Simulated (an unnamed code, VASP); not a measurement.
# TlB: VASP beside the unnamed code

```
CELL_PARAMETERS angstrom
4.07884 0.00000 0.00000
-2.03942 3.53237 0.00000
0.00000 0.00000 5.61486
ATOMIC_POSITIONS crystal
Tl 0.33333 0.66667 0.94106
Tl 0.66667 0.33333 0.44106
B 0.33333 0.66667 0.44104
B 0.66667 0.33333 0.94104
```

Alike in both runs: functional PBE; k mesh 12 × 12 × 8; occupations gaussian, width 0.1 eV; no spin polarisation.

The unnamed code relaxed the structure, and its values are those at the end. VASP's run is a single point on that final structure, the one shown.

|  | VASP | unnamed code |
| --- | --- | --- |
| version | VASP 6.6.1 | unnamed code |
| potentials or method | VASP PAW PBE potentials, release 64 (Tl_d, B) | scalar-relativistic, plane waves, PAW |
| plane-wave cutoff (eV) | 520 | 420 |
| valence electrons in the cell | 32 | 32 |

|  | VASP | unnamed code | unnamed code less VASP |
| --- | --- | --- | --- |
| gap on the k mesh at the Fermi level (eV) | none | none | - |
| pressure (GPa) | -0.1 | 0.0 | +0.08 |

A gap of «none» marks a metal or a gap that the smearing closes.

Spin-orbit coupling is off throughout.

Time and hardware:

|  | VASP | unnamed code |
| --- | --- | --- |
| wall time | not given | 162 s |
| run on | 1 core | 1 thread |
| processor | Intel Xeon Platinum 8488C (Sapphire Rapids) | Intel Xeon Platinum 8259CL (Skylake/Cascade Lake) |
| launch command | `mpirun -np 1 vasp_std > vasp.out` | `dft run input.yaml --threads 1 --pin off --max-ram 2560MiB --backend cpu --events-out ev --progress --plain --runs-dir out` |

Each time is that of a single run on a shared host, so it is rough. The unnamed code's time covers its whole relaxation, of 8 steps. The unnamed code was a development build. These times show the scale of the cost.
